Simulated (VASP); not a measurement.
# Ta in VASP: single point with PBEsol

Aim: the single point of Ta with PBEsol.

All numbers are computed with VASP 6.6.1; they aren't measurements. Logs are shortened: lines on timing, memory, paths and dates and some standing lists are left out, and cuts for length are marked.

### 1 The cell of the first run

The cell holds a slab with vacuum, 6 atoms: a = 4.639 Å, b = 4.639 Å, c = 19.944 Å, α = 90.00°, β = 90.00°, γ = 120.00°.

### 2 Single point, PBEsol

Contents of INCAR:

```
SYSTEM = Ta
PREC = Accurate ; ENCUT = 400
EDIFF = 1E-6 ; ISMEAR = 0
SIGMA = 0.1 ; LREAL = .FALSE.
LASPH = .TRUE. ; NELM = 120
ALGO = Normal ; ISIF = 2
LWAVE = .FALSE. ; LCHARG = .FALSE.
LDIPOL = .TRUE. ; IDIPOL = 3
DIPOL = 0.5 0.5 0.315 ; GGA = PS
NBANDS = 42 ; GGA_COMPAT = .FALSE.
NELMDL = -8
```

Contents of KPOINTS:

```
regular mesh
0
G
  6 6 1
  0 0 0
```

Contents of POSCAR:

```
Ta
1.0
    4.6392671641      0.0000000000      0.0000000000
   -2.3196335821      4.0177232191      0.0000000000
    0.0000000000      0.0000000000     19.9438808552
Ta
6
Direct
    0.6666666667      0.3333333333      0.2005627706
    0.3333333333      0.6666666667      0.2480453268
    0.0000000000      0.0000000000      0.2955278831
    0.6666666667      0.3333333333      0.3400187737
    0.3333333333      0.6666666667      0.3814681521
    0.0000000000      0.0000000000      0.4233820346
```

Potentials or basis: VASP PAW PBE potentials, release 64 (Ta_pv).

On the command line:

```bash
$ cat potpaw_PBE.64/Ta_pv/POTCAR > POTCAR
$ mpirun -np 1 vasp_std > vasp.out
```

OUTCAR:

```text
SYSTEM = Ta
   PREC = Accurate
   ENCUT = 400
   EDIFF = 1E-6
   ISMEAR = 0
   LREAL = .FALSE.
   LASPH = .TRUE.
   NELM = 120
   ISIF = 2
   GGA = PS
   NELMDL = -8

 ion  position               nearest neighbor table
   1  0.667  0.333  0.201-   4 2.78   2 2.84   2 2.84   2 2.84   3 3.28   3 3.28   3 3.28
   2  0.333  0.667  0.248-   5 2.66   1 2.84   1 2.84   3 2.84   1 2.84   3 2.84   3 2.84   4 3.25
                             4 3.25   4 3.25
   3  0.000  0.000  0.296-   6 2.55   4 2.82   4 2.82   4 2.82   2 2.84   2 2.84   2 2.84   5 3.18
                             5 3.18   5 3.18   1 3.28   1 3.28   1 3.28
   4  0.667  0.333  0.340-   1 2.78   5 2.80   5 2.80   5 2.80   3 2.82   3 2.82   3 2.82   6 3.15
                             6 3.15   6 3.15   2 3.25   2 3.25   2 3.25
   5  0.333  0.667  0.381-   2 2.66   4 2.80   4 2.80   4 2.80   6 2.81   6 2.81   6 2.81   3 3.18
                             3 3.18   3 3.18
   6  0.000  0.000  0.423-   3 2.55   5 2.81   5 2.81   5 2.81   4 3.15   4 3.15   4 3.15

  LATTYP: Found a hexagonal cell.
 ALAT       =     4.6392671641
 C/A-ratio  =     4.2989291519

  Lattice vectors:

 A1 = (   4.6392671641,   0.0000000000,   0.0000000000)
 A2 = (  -2.3196335821,   4.0177232191,   0.0000000000)
 A3 = (   0.0000000000,   0.0000000000,  19.9438808552)

Analysis of symmetry for initial positions (statically):
=====================================================================
 Subroutine PRICEL returns:
 Original cell was already a primitive cell.

 Routine SETGRP: Setting up the symmetry group for a
 hexagonal supercell.

 Subroutine GETGRP returns: Found  6 space group operations
 (whereof  6 operations were pure point group operations)
 out of a pool of 24 trial point group operations.

The static configuration has the point symmetry C_3v.

Analysis of symmetry for dynamics (positions and initial velocities):
=====================================================================
 Subroutine PRICEL returns:
 Original cell was already a primitive cell.

 Routine SETGRP: Setting up the symmetry group for a
 hexagonal supercell.

 Subroutine GETGRP returns: Found  6 space group operations
 (whereof  6 operations were pure point group operations)
 out of a pool of 24 trial point group operations.

The dynamic configuration has the point symmetry C_3v.

 Subroutine INISYM returns: Found  6 space group operations
 (whereof  6 operations are pure point group operations),
 and found     1 'primitive' translations

----------------------------------------------------------------------------------------

                                     Primitive cell

  volume of cell :     371.7398

  direct lattice vectors                    reciprocal lattice vectors
     4.639267164  0.000000000  0.000000000     0.215551285  0.124448593  0.000000000
    -2.319633582  4.017723219  0.000000000     0.000000000  0.248897185  0.000000000
     0.000000000  0.000000000 19.943880855     0.000000000  0.000000000  0.050140693

  length of vectors
     4.639267164  4.639267164 19.943880855     0.248897185  0.248897185  0.050140693

  position of ions in fractional coordinates (direct lattice)
     0.666666667  0.333333333  0.200562771
     0.333333333  0.666666667  0.248045327
     0.000000000  0.000000000  0.295527883
     0.666666667  0.333333333  0.340018774
     0.333333333  0.666666667  0.381468152
     0.000000000  0.000000000  0.423382035

  ion indices of the primitive-cell ions
   primitive index   ion index
                 1           1
                 2           2
                 3           3
                 4           4
                 5           5
                 6           6

----------------------------------------------------------------------------------------

 KPOINTS: regular mesh

Automatic generation of k-mesh.
 Grid dimensions read from file:
 generate k-points for:    6    6    1

 Generating k-lattice:

  Cartesian coordinates                     Fractional coordinates (reciprocal lattice)
     0.035925214  0.020741432  0.000000000     0.166666667  0.000000000  0.000000000
     0.000000000  0.041482864  0.000000000     0.000000000  0.166666667  0.000000000
     0.000000000  0.000000000  0.050140693     0.000000000  0.000000000  1.000000000

  Length of vectors
     0.041482864  0.041482864  0.050140693

  Shift w.r.t. Gamma in fractional coordinates (k-lattice)
     0.000000000  0.000000000  0.000000000

 Subroutine IBZKPT returns following result:
 ===========================================

 Found      7 irreducible k-points:

 Following reciprocal coordinates:
            Coordinates               Weight
  0.000000  0.000000  0.000000      1.000000
  0.166667  0.000000  0.000000      6.000000
  0.333333 -0.000000  0.000000      6.000000
  0.500000  0.000000  0.000000      3.000000
  0.166667  0.166667  0.000000      6.000000
  0.333333  0.166667  0.000000     12.000000
  0.333333  0.333333  0.000000      2.000000
   k-points           NKPTS =      7   k-points in BZ     NKDIM =      7   number of bands    NBANDS=     42
   number of dos      NEDOS =    301   number of ions     NIONS =      6
   total plane-waves  NPLWV = 126000
   dimension x,y,z NGX =    30 NGY =   30 NGZ =  140
   dimension x,y,z NGXF=    60 NGYF=   60 NGZF=  280
   ions per type =               6
   NGX,Y,Z   is equivalent  to a cutoff of  10.75, 10.75, 11.67 a.u.
   NGXF,Y,Z  is equivalent  to a cutoff of  21.50, 21.50, 23.34 a.u.
 SYSTEM =  Ta
   PREC   = accura    normal or accurate (medium, high low for compatibility)
   ISTART =      0    job   : 0-new  1-cont  2-samecut
   ICHARG =      2    charge: 1-file 2-atom 10-const
   ISPIN  =      1    spin polarized calculation?
   LNONCOLLINEAR =      F non collinear calculations
   LSORBIT =      F    spin-orbit coupling
   LASPH  =      T    aspherical Exc in radial PAW
   ENCUT  =  400.0 eV  29.40 Ry    5.42 a.u.   7.57  7.57 32.52*2*pi/ulx,y,z
   NELM   =    120;   NELMIN=  2; NELMDL= -8     # of ELM steps
   EDIFF  = 0.1E-05   stopping-criterion for ELM
   LREAL  =      F    real-space projection
   EDIFFG = 0.1E-04   stopping-criterion for IOM
   NSW    =      0    number of steps for IOM
   IBRION =     -1    ionic relax: 0-MD 1-quasi-New 2-CG
   NFREE  =      0    steps in history (QN), initial steepest desc. (CG)
   ISIF   =      2    stress and relaxation
   ISYM   =      2    0-nonsym 1-usesym 2-fastsym
   POTIM  = 0.5000    time-step for ionic-motion
   TEBEG  =    0.0;   TEEND  =   0.0 temperature during run
   PSTRESS=    0.0 pullay stress
   NELECT =      66.0000    total number of electrons
   NUPDOWN=      -1.0000    fix difference up-down
   EMIN   =  10.00;   EMAX   =-10.00  energy-range for DOS
   EFERMI =   0.00;   METHOD = LEGACY
   ISMEAR =     0;   SIGMA  =   0.10  broadening in eV -4-tet -1-fermi 0-gaus
   EFERMI_NEDOS =   21; number of points for ismear=-14 and -15
   IALGO  =     38    algorithm
   IMIX   =      4    mixing-type and parameters
     AMIX     =   0.40;   BMIX     =  1.00
     AMIX_MAG =   1.60;   BMIX_MAG =  1.00
  volume/ion in A,a.u.               =      61.96       418.10
  Fermi-wavevector in a.u.,A,eV,Ry     =   0.920117  1.738769 11.518904  0.846616
  Thomas-Fermi vector in A             =   2.045387
   LORBIT       =      0    0 simple, 1 ext, 2 COOP (PROOUT), +10 PAW based schemes
   GGA     = PS    functional components
   LHFCALC =     F    Hartree Fock is set to
   AEXX    =    0.0000 exact exchange contribution
   IVDW    =     0    specifies the selected vdW correction
   LEPSILON=     F    determine dielectric tensor
   LRPA    =     F    only Hartree local field effects (RPA)
 non-spin polarized calculation
 Gauss-broadening in eV      SIGMA  =   0.10
  energy-cutoff  :      400.00
  volume of cell :      371.74
 maximum number of plane-waves:      6795
   NGX = 15   NGY = 15   NGZ = 65

 dipolmoment           0.000000      0.000000     -0.002652 electrons x Angstroem

 number of electron      65.9999990 magnetization

 dipolmoment           0.000000      0.000000      0.018319 electrons x Angstroem

 Free energy of the ion-electron system (eV)
  ---------------------------------------------------
  ext. energy  EPLUGINS =         0.00000000
  ---------------------------------------------------
  free energy    TOTEN  =       -67.99785443 eV

  energy without entropy =      -67.97202254  energy(sigma->0) =      -67.98493849

 E-fermi :  -0.8642     XC(G=0):  -4.7772

 val. band max:       -0.8844722894   @ k =   0.3333   0.3333   0.0000
 cond. band min:      -0.8428649684   @ k =   0.3333   0.3333   0.0000
 fundamental gap:      0.0416073209
 Fermi energy:        -0.8641695744

 k-point     1 :       0.0000    0.0000    0.0000
  band No.  band energies     occupation
      1     -35.5175      2.00000
      2     -35.4181      2.00000
      3     -35.1819      2.00000
      4     -35.1819      2.00000
      5     -35.0358      2.00000
      6     -35.0358      2.00000
[... 34 lines left out ...]
     41       1.7476      0.00000
     42       1.7476      0.00000

 k-point     2 :       0.1667    0.0000    0.0000
  band No.  band energies     occupation
      1     -35.5263      2.00000
      2     -35.4324      2.00000
      3     -35.2284      2.00000
      4     -35.1978      2.00000
      5     -35.1138      2.00000
      6     -35.0844      2.00000
[... 34 lines left out ...]
     41       1.6238      0.00000
     42       1.7044      0.00000

 k-point     3 :       0.3333   -0.0000    0.0000
  band No.  band energies     occupation
      1     -35.5465      2.00000
      2     -35.4656      2.00000
      3     -35.3164      2.00000
      4     -35.1808      2.00000
      5     -35.1539      2.00000
      6     -35.0723      2.00000
[... 132 lines left out ...]
      4     -35.1847      2.00000
      5     -35.1531      2.00000
      6     -35.0631      2.00000
[... 34 lines left out ...]
     41       1.2442      0.00000
     42       1.4893      0.00000

 k-point     7 :       0.3333    0.3333    0.0000
  band No.  band energies     occupation
      1     -35.5509      2.00000
      2     -35.5202      2.00000
      3     -35.2333      2.00000
      4     -35.1595      2.00000
      5     -35.1489      2.00000
      6     -35.1214      2.00000
[... 34 lines left out ...]
     41       1.1565      0.00000
     42       1.2201      0.00000

------------------------ aborting loop because EDIFF is reached ----------------------------------------

 vacuum level on the upper side and lower side of the slab       (xc-potential included)        -0.037        -0.189

  FORCE on cell =-STRESS in cart. coord.  units (eV):
  Direction    XX          YY          ZZ          XY          YZ          ZX
  --------------------------------------------------------------------------------------
  -------------------------------------------------------------------------------------
  Total       -5.4952965     -5.4952965     -3.6661209      0.0000000      0.0000000      0.0000000
  in kB      -23.6844140    -23.6844140    -15.8007714      0.0000000      0.0000000      0.0000000
  external PRESSURE =     -21.0565332 kB  Pullay stress =       0.0000000 kB

 VOLUME and BASIS-vectors are now :
 -----------------------------------------------------------------------------
  energy-cutoff  :      400.00
  volume of cell :      371.74
      direct lattice vectors                 reciprocal lattice vectors
     4.639267164  0.000000000  0.000000000     0.215551285  0.124448593  0.000000000
    -2.319633582  4.017723219  0.000000000     0.000000000  0.248897185  0.000000000
     0.000000000  0.000000000 19.943880855     0.000000000  0.000000000  0.050140693

 POSITION                                       TOTAL-FORCE (eV/Angst)
 -----------------------------------------------------------------------------------
      2.31963      1.33924      4.00000        -0.000000      0.000000      2.022400
     -0.00000      2.67848      4.94699        -0.000000     -0.000000     -0.181321
      0.00000      0.00000      5.89397        -0.000000      0.000000     -1.862105
      2.31963      1.33924      6.78129         0.000000      0.000000     -0.008639
     -0.00000      2.67848      7.60796        -0.000000      0.000000      0.007769
      0.00000      0.00000      8.44388        -0.000000      0.000000      0.021896
 -----------------------------------------------------------------------------------
    total drift:                               -0.000000      0.000000      0.000078

  FREE ENERGIE OF THE ION-ELECTRON SYSTEM (eV)
  ---------------------------------------------------
  free  energy   TOTEN  =       -67.9978544301 eV

  energy  without entropy=      -67.9720225425  energy(sigma->0) =      -67.98493849

 vacuum level on the upper side and lower side of the slab         2.725         2.569
```

Wall time 3.6 min (1 thread of Intel Xeon 8481C, shared host); peak memory 0.35 GiB.

What came out:

```
Free energy   : -67.9979 eV
Largest force : 2.022 eV/Å
```

Forces on the atoms (eV/Å):
```
Ta   0.000  0.000  2.022
Ta   0.000  0.000 -0.181
Ta   0.000  0.000 -1.862
Ta   0.000  0.000 -0.009
Ta   0.000  0.000  0.008
Ta   0.000  0.000  0.022
```

Levels at points of the mesh, in eV from the Fermi level:
```csv
k point,band 29,band 30,band 31,band 32,band 33,band 34,band 35,band 36,band 37,band 38
"(0.00, 0.00, 0.00)",-1.11,-0.88,-0.88,-0.32,-0.32,0.06,0.23,0.31,0.31,2.31
"(0.50, 0.00, 0.00)",-1.36,-0.95,-0.89,-0.49,-0.22,0.24,0.32,0.97,1.15,1.25
```

Caveat: the PAW data sets were made with another functional, which shifts forces and pressure a little; spin-orbit coupling is left out, which moves the levels of the heavy elements.
